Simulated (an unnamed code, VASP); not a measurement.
**CsSnBr3: VASP beside the unnamed code**

Contents of INCAR:

```
PREC = Accurate
ENCUT = 500
EDIFF = 1E-6
ISMEAR = 0
SIGMA = 0.02
LREAL = F
LASPH = T
NELM = 200
ALGO = Normal
ISIF = 2
LWAVE = F
LCHARG = F
LNONCOLLINEAR = T
MAGMOM = 0 0 0 0 0 0 0 0 0 0 0 0 0 0 0
LORBIT = 11
LSORBIT = T
GGA_COMPAT = F
LORBMOM = T
GGA = PE
NBANDS = 59
```

Contents of KPOINTS:

```
regular mesh
0
Gamma
  6 6 6
```

Contents of POSCAR:

```
CsSnBr3
1.0
    5.8952858325      0.0000000000      0.0000000000
    0.0000000000      5.8952858325      0.0000000000
    0.0000000000      0.0000000000      5.8952858325
Cs Sn Br
1 1 3
Direct
    0.0000000000      0.0000000000      0.0000000000
    0.5000000000      0.5000000000      0.5000000000
    0.5000000000      0.0000000000      0.5000000000
    0.5000000000      0.5000000000      0.0000000000
    0.0000000000      0.5000000000      0.5000000000
```

Input for the unnamed code:

```yaml
crystal:
  lattice:
    - [5.8952858325, 0.0, 0.0]
    - [0.0, 5.8952858325, 0.0]
    - [0.0, 0.0, 5.8952858325]
  atoms:
    - { symbol: Cs, position: [0.0, 0.0, 0.0] }
    - { symbol: Sn, position: [0.5, 0.5, 0.5] }
    - { symbol: Br, position: [0.5, 0.0, 0.5] }
    - { symbol: Br, position: [0.5, 0.5, 0.0] }
    - { symbol: Br, position: [0.0, 0.5, 0.5] }
basis:
  ecutwfc: 420
kpoints:
  mp_grid: { grid: [6, 6, 6] }
  band_path:
    path:
      - [[0.0, 0.0, 0.0], [0.0, 0.5, 0.0], [0.5, 0.5, 0.0], [0.0, 0.0, 0.0], [0.5, 0.5, 0.5], [0.0, 0.5, 0.0]]
      - [[0.5, 0.5, 0.5], [0.5, 0.5, 0.0]]
    npoints: 10
hamiltonian:
  xc: pbe
scf:
  occupations: { method: gaussian, width: 0.02 }
output:
  forces: true
  stress: true
  eigenvalues: true
  populations: true
  dos: { projected: true, de: 0.02 }
  bader: false
  write_density: true
  write_potential: true
  elf: true
  volumetric_format: npy
magnetization:
  noncollinear: true
  spin_orbit: true
```

Alike in both runs: task single point; functional PBE; k mesh 6 × 6 × 6; occupations gaussian, width 0.02 eV; non-collinear spin, spin-orbit coupling.

|  | VASP | unnamed code |
| --- | --- | --- |
| version | VASP 6.6.1 | unnamed code |
| potentials or method | VASP PAW PBE potentials, release 64 (Cs_sv, Sn_d, Br) | plane waves, PAW |
| plane-wave cutoff (eV) | 500 | 420 |
| valence electrons in the cell | 44 | 44 |

```tsv
	VASP	unnamed code	unnamed code less VASP
pressure (GPa)	0.0	0.0	+0.01
```

With one functional, cell and mesh, what is left measures potentials, basis and numerics.

Run times:

- unnamed code: 43 s of wall time on 1 thread of an AMD EPYC 9R45 (Zen 5), started by `dft run input.yaml --threads 1 --pin off --max-ram 2560MiB --backend cpu --events-out ev --progress --plain --runs-dir out`.

Each run was timed once on a host shared with other jobs, which can slow it. A time includes anything else that the run computed. The unnamed code was a development build. These times show the scale of the cost.
